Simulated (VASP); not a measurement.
Write the native input for VASP 6.6.1 that does the following.

- Task: single point
- Functional: PBE
- Potentials or basis: VASP PAW PBE potentials, release 64 (Zn, Tl_d)
- Cutoff: 500 eV
- k mesh: 6 × 6 × 3
- Occupations: gaussian, width 0.2 eV
- Spin: no spin polarisation
- Dipole correction: no
- Further INCAR settings: ALGO = Normal; EDIFF = 1e-06; NBANDS = 26

The structure of Tl2Zn lies in POSCAR:

```
Tl2Zn
1.0
    3.3445845610      0.0000000027      0.0000000000
   -1.6722922828      2.8964951936      0.0000000000
    0.0000000000      0.0000000000      8.8780076350
Zn Tl
1 2
Direct
    0.0000000000      0.0000000000      0.5000000000
    0.0000000000      0.0000000000      0.1804981338
    0.0000000000      0.0000000000      0.8195018662
```

The cell was generated, and may not be a known phase.

The input as run:

INCAR

```
SYSTEM = Tl2Zn
PREC = Accurate ; ENCUT = 500
EDIFF = 1E-6 ; ISMEAR = 0
SIGMA = 0.2 ; LREAL = .False.
LASPH = .True. ; NELM = 120
ALGO = Normal ; ISIF = 2
LWAVE = .False. ; LCHARG = .False.
GGA = PE ; NBANDS = 26
GGA_COMPAT = .False.
```

KPOINTS

```
regular mesh
0
Gamma
  6 6 3
  0 0 0
```

Potentials or basis: VASP PAW PBE potentials, release 64 (Zn, Tl_d).

The run is started by

```console
$ cat potpaw_PBE.64/Zn/POTCAR potpaw_PBE.64/Tl_d/POTCAR > POTCAR
$ mpirun -np 1 vasp_std > vasp.out
```

Results of the run:

The pressure is 0.4 GPa. The largest force is 0.054 eV/Å and the band gap on the k mesh is zero (bands 19 and 20 overlap by 3.03 eV).

Caveat: the k points lie up to 0.36 Å⁻¹ apart, too coarse for converged energies and pressures of a metal; spin-orbit coupling is left out, which moves the levels of the heavy elements.

Wall time 20 s on 1 thread of Intel(R) Xeon(R) Platinum 8375C CPU @ 2.90GHz (Ice Lake), with other jobs on the host, peak memory 0.2 GiB.
